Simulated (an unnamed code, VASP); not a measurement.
## Ta in VASP and in the unnamed code

```xyz
1
Lattice="-1.6264 1.6264 1.6264 1.6264 -1.6264 1.6264 1.6264 1.6264 -1.6264" Properties=species:S:1:pos:R:3 pbc="T T T"
Ta    0.0000    0.0000    0.0000
```

Alike in both runs: task relaxation of cell and atoms; functional LDA; k mesh 16 × 16 × 16; occupations fermi-dirac, width 0.15 eV; no spin polarisation.

|  | VASP | unnamed code |
| --- | --- | --- |
| version | VASP 6.6.1 | unnamed code |
| potentials or method | VASP PAW LDA potentials, release 64 (Ta_pv) | scalar-relativistic, plane waves, PAW |
| plane-wave cutoff (eV) | 500 | 420 |
| valence electrons in the cell | 11 | 13 |

```tsv
	VASP	unnamed code	unnamed code less VASP
gap on the k mesh at the Fermi level, each at its own relaxed structure (eV)	none	none	-
relaxed volume (Å³/atom)	17.32	17.25	-0.068
relaxed length of the cell vector where the two differ most in proportion (Å)	2.823	2.819	-0.0037
```

The unnamed code warns that its potentials were made for another functional, while VASP's fit it. LDA's correlation is that of Perdew and Zunger in VASP and of Perdew and Wang (1992) in the unnamed code. A gap of «none» marks a metal or a gap that the smearing closes. VASP's potentials hold 11 valence electrons a cell and the unnamed code's 13, so a difference there can come from the potentials and not from the codes.

Spin-orbit coupling is off throughout.

Cost of the runs:

- unnamed code: 1.9 s of wall time on 4 threads of an Arm Neoverse V2, started by `dft run input.yaml --threads 4 --pin off --max-ram 10240MiB --backend cpu --events-out ev --progress --plain --runs-dir out`.

Each time is that of a single run on a host shared with other jobs, which can slow it. The unnamed code's time covers its whole relaxation, of 4 steps. The unnamed code was a development build. These times show the scale of the cost.
